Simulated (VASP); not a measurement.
# TiC: single point with PBE

Crystal: TiC.

```
Ti C
1.0
     0.00000    2.16650    2.16650
     2.16650    0.00000    2.16650
     2.16650    2.16650    0.00000
Ti C
1 1
Direct
  0.00000 0.00000 0.00000
  0.50000 0.50000 0.50000
```

```yaml
Program: VASP 6.6.1
Task: single point
Functional: PBE
Potentials_or_basis: VASP PAW PBE potentials, release 64 (Ti_sv, C)
Cutoff: 600 eV
k_mesh: 10 × 10 × 10
Occupations: fermi-dirac, width 0.02 eV
Spin: no spin polarisation
Dipole_correction: no
Further_INCAR_settings: ALGO = Normal; EDIFF = 1e-06; NBANDS = 15
```

The pressure is 0.1 GPa. The band gap on the k mesh is zero (bands 8 and 9 overlap by 1.08 eV).

Levels at points of the mesh, in eV from the Fermi level:
| k point | band 4 | band 5 | band 6 | band 7 | band 8 | band 9 | band 10 | band 11 | band 12 | band 13 |
| --- | --- | --- | --- | --- | --- | --- | --- | --- | --- | --- |
| (0.00, 0.00, 0.00) | -32.67 | -12.44 | 0.64 | 0.64 | 0.64 | 1.63 | 1.63 | 1.63 | 1.66 | 1.66 |
| (0.50, 0.00, 0.00) | -32.72 | -8.97 | -5.88 | -2.94 | -2.94 | 2.86 | 2.86 | 4.04 | 8.09 | 8.09 |
| (0.50, 0.50, 0.00) | -32.84 | -10.16 | -3.48 | -1.66 | -0.08 | -0.08 | 2.65 | 3.46 | 3.46 | 5.73 |

It took 13 s on 1 thread of Intel Xeon 8481C, with other jobs on the host, peak memory 0.15 GiB.
